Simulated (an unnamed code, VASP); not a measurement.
## One calculation of MgSe, two programs

```
Mg Se
1.0
    -0.03401    2.96421    2.96421
     2.96421   -0.03401    2.96421
     2.96421    2.96421   -0.03401
Mg Se
1 1
Cartesian
  -0.0064 -0.0064 -0.0064
  1.4800 1.4800 1.4800
```

Change from the starting cell: strained cell.

Alike in both runs: functional PBEsol; k mesh 6 × 6 × 6; occupations gaussian, width 0.02 eV; no spin polarisation.

The unnamed code relaxed the structure, and its values are those at the end. VASP's run is a single point on that final structure, the one shown.

```csv
,VASP,unnamed code
version,VASP 6.6.1,unnamed code
potentials or method,"VASP PAW PBE potentials, release 64 (Mg, Se), cutoff 600 eV","scalar-relativistic, plane waves, PAW"
valence electrons in the cell,8,26
```

|  | VASP | unnamed code | unnamed code less VASP |
| --- | --- | --- | --- |
| gap on the k mesh at the Fermi level (eV) | 2.40 | 2.40 | -0.002 |
| least direct gap on the mesh (eV) | 2.40 | 2.40 | -0.002 |
| pressure (GPa) | -0.6 | -0.6 | 0.00 |

VASP's potentials were made for PBE, not for PBEsol, and the unnamed code warns of the same on its side. VASP's potentials hold 8 valence electrons a cell and the unnamed code's 26, so a difference there can come from the potentials and not from the codes. The unnamed code's warnings: stress scf threshold loose.

How long it took:

- unnamed code: 1.9 s of wall time on 4 threads of an Intel Xeon Platinum 8559C (Emerald Rapids), started by `dft run input.yaml --threads 4 --pin off --max-ram 10240MiB --backend cpu --events-out ev --progress --plain --runs-dir out`.

Each time is that of a single run on a host shared with other jobs, which can slow it. The unnamed code's time covers its whole relaxation, of 2 steps. The unnamed code was a development build. These times show the scale of the cost.
